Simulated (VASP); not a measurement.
Write the native input for VASP 6.6.1 that does the following.

| Property | Result |
| --- | --- |
| Task | single point |
| Functional | PBE |
| Dispersion | D3(BJ) |
| Potentials or basis | VASP PAW PBE potentials, release 64 (Pd, F, H) |
| Cutoff | 520 eV |
| k mesh | 4 × 4 × 1 |
| Occupations | gaussian, width 0.1 eV |
| Spin | no spin polarisation |
| Dipole correction | yes |
| Further INCAR settings | ALGO = Normal; EDIFF = 1e-07; NBANDS = 77 |

The structure of HPd12F lies in POSCAR:

```
HPd12F
1.0
    5.5001966168      0.0000000000      0.0000000000
   -2.7500983084      4.7633099959      0.0000000000
    0.0000000000      0.0000000000     22.7178917320
Pd F H
12 1 1
Direct
    0.3333333333      0.1666666667      0.3521453528
    0.3333333333      0.6666666667      0.3521453528
    0.8333333333      0.1666666667      0.3521453528
    0.8333333333      0.6666666667      0.3521453528
    0.6650054443      0.3327862502      0.4526053570
    0.6647979864      0.8327247895      0.4527620315
    0.1647671970      0.3328867116      0.4526778514
    0.1647009570      0.8329595253      0.4527246149
   -0.0036315131      0.4997779527      0.5531402032
   -0.0039429155     -0.0000655401      0.5534086996
    0.4960911468      0.4995696687      0.5529383849
    0.4967180113      0.0017278029      0.5535410673
    0.4536201618      0.8481330721      0.6710688540
    0.4335091853      0.6942406832      0.6483862885
```

The input as run:

INCAR

```
  PREC = Accurate
  ENCUT = 520
  EDIFF = 1E-7
  ISMEAR = 0
  SIGMA = 0.1
  LREAL = F
  LASPH = T
  NELM = 80
  ALGO = Normal
  ISIF = 2
  LWAVE = F
  LCHARG = T
  LDIPOL = T
  IDIPOL = 3
  DIPOL = 0.5 0.5 0.482
  GGA = PE
  IVDW = 12
  LELF = T
  LVHAR = T
  LVACPOTAV = T
  NBANDS = 77
```

KPOINTS

```
regular mesh
0
Gamma
  4 4 1
```

Potentials or basis: VASP PAW PBE potentials, release 64 (Pd, F, H).

The run is started by

```sh
$ cat potpaw_PBE.64/Pd/POTCAR potpaw_PBE.64/F/POTCAR potpaw_PBE.64/H/POTCAR > POTCAR
$ mpirun -np 1 vasp_std > vasp.out
```

Results of the run:

- Largest force: 0.260 eV/Å
- Band gap on the k mesh: zero (bands 64 and 65 overlap by 0.44 eV)
- Dispersion energy per atom: -0.391 eV

Wall time 12 min on 1 thread of AMD EPYC 9R45 96-Core Processor (Zen 5) (shared host), peak memory 0.84 GiB.
